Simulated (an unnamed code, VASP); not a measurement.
One calculation of AlAs, two programs

Contents of INCAR:

```
SYSTEM = AlAs
PREC     = Accurate       ! precision mode
ENCUT    = 500            ! plane-wave cutoff, eV
EDIFF    = 1E-6           ! SCF threshold, eV
ISMEAR   = -1             ! smearing method
SIGMA    = 0.1            ! smearing width, eV
LREAL    = .False.        ! projectors in reciprocal space
LASPH    = .True.         ! aspherical terms in the spheres
NELM     = 120            ! most SCF steps
ALGO     = Normal         ! electronic algorithm
ISIF     = 2              ! what is computed and relaxed
LWAVE    = .False.        ! write WAVECAR
LCHARG   = .False.        ! write CHGCAR
GGA      = PE             ! functional
NBANDS   = 11             ! bands
GGA_COMPAT= .False.
```

Contents of KPOINTS:

```
Automatic mesh
0
Gamma
  8 8 8
  0 0 0
```

Contents of POSCAR:

```
AlAs
1.0
    0.0000000000      2.8686480000      2.8686480000
    2.8686480000      0.0000000000      2.8686480000
    2.8686480000      2.8686480000      0.0000000000
Al As
1 1
Direct
    0.0000000000      0.0000000000      0.0000000000
    0.2500000000      0.2500000000      0.2500000000
```

Input for the unnamed code:

```yaml
crystal:
  lattice:
    - [0.0, 2.868648, 2.868648]
    - [2.868648, 0.0, 2.868648]
    - [2.868648, 2.868648, 0.0]
  atoms:
    - { symbol: Al, position: [0.0, 0.0, 0.0] }
    - { symbol: As, position: [0.25, 0.25, 0.25] }
  symmetry: { tolerance: 0.0003 }
kpoints:
  mp_grid: { grid: [8, 8, 8], shift: [0, 0, 0] }
  band_path:
    path:
      - [0.0, 0.0, 0.0]
      - [-0.5, -0.5, 0.0]
      - [-0.375, -0.375, 0.25]
      - [-0.375, 0.0, 0.375]
      - [0.0, 0.0, 0.0]
      - [0.0, 0.0, 0.5]
      - [-0.5, -0.25, 0.25]
      - [-0.5, -0.5, 0.0]
    npoints: 8
magnetization:
  spin_polarized: false
scf:
  occupations: { method: fermi_dirac }
  lower_state_search: "off"
  max_iter: 200
hamiltonian:
  pseudopotentials: { kind: paw }
  xc: pbe
basis:
  ecutwfc: 420
  fft_grid_basis: typed
output:
  forces: true
  stress: true
  eigenvalues: true
  bader: true
  populations: true
  elf: true
  write_potential: true
  volumetric_format: npy
  dos:
    e_range: [-12, 8]
    de: 0.05
    projected: { site_lists: { Al: [Al], As: [As] } }
checkpoint:
  read: saved_state
```

Alike in both runs: task single point; functional PBE; k mesh 8 × 8 × 8; no spin polarisation.

|  | VASP | unnamed code |
| --- | --- | --- |
| version | VASP 6.6.1 | unnamed code |
| potentials or method | VASP PAW PBE potentials, release 64 (Al, As), cutoff 500 eV | PAW plane waves |
| occupations | fermi-dirac, width 0.1 eV | fermi-dirac |
| valence electrons in the cell | 8 | 18 |

The unnamed code gave:

| Item | Value |
| --- | --- |
| pressure (GPa) | -0.3 |

Estimate VASP's values.

pressure (GPa): -0.2.

VASP's potentials hold 8 valence electrons a cell and the unnamed code's 18, so a difference there can come from the potentials and not from the codes.
